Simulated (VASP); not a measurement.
A run of VASP 6.6.1 is set up as follows.

Contents of INCAR:

```
PREC     = Accurate       # precision mode
ENCUT    = 600            # plane-wave cutoff, eV
EDIFF    = 1E-6           # SCF threshold, eV
ISMEAR   = 0              # smearing method
SIGMA    = 0.02           # smearing width, eV
LREAL    = F              # projectors in reciprocal space
LASPH    = T              # aspherical terms in the spheres
NELM     = 120            # most SCF steps
ALGO     = Normal         # electronic algorithm
ISIF     = 2              # what is computed and relaxed
LWAVE    = F              # write WAVECAR
LCHARG   = F              # write CHGCAR
GGA      = PE             # functional
NBANDS   = 16             # bands
GGA_COMPAT= F
```

The input KPOINTS:

```
regular mesh
0
Gamma
  10 10 10
```

File POSCAR:

```
GaN
1.0
    0.0000000000      2.2744128151      2.2744128151
    2.2744128151      0.0000000000      2.2744128151
    2.2744128151      2.2744128151      0.0000000000
Ga N
1 1
Direct
    0.0000000000      0.0000000000      0.0000000000
    0.2500000000      0.2500000000      0.2500000000
```

Potentials or basis: VASP PAW PBE potentials, release 64 (Ga_d, N).

Command:

```console
$ cat potpaw_PBE.64/Ga_d/POTCAR potpaw_PBE.64/N/POTCAR > POTCAR
$ mpirun -np 1 vasp_std > vasp.out
```

(1) Predict the band gap on the k mesh.

(2) Predict the pressure.

Results:

(1) 1.55 eV.

(2) -0.1 GPa.

The PBE single point behind this (2 atoms in its input) took 24 s (wall time) on one MPI rank of Intel Xeon (Emerald Rapids). The host was shared with other jobs, which can slow a run.
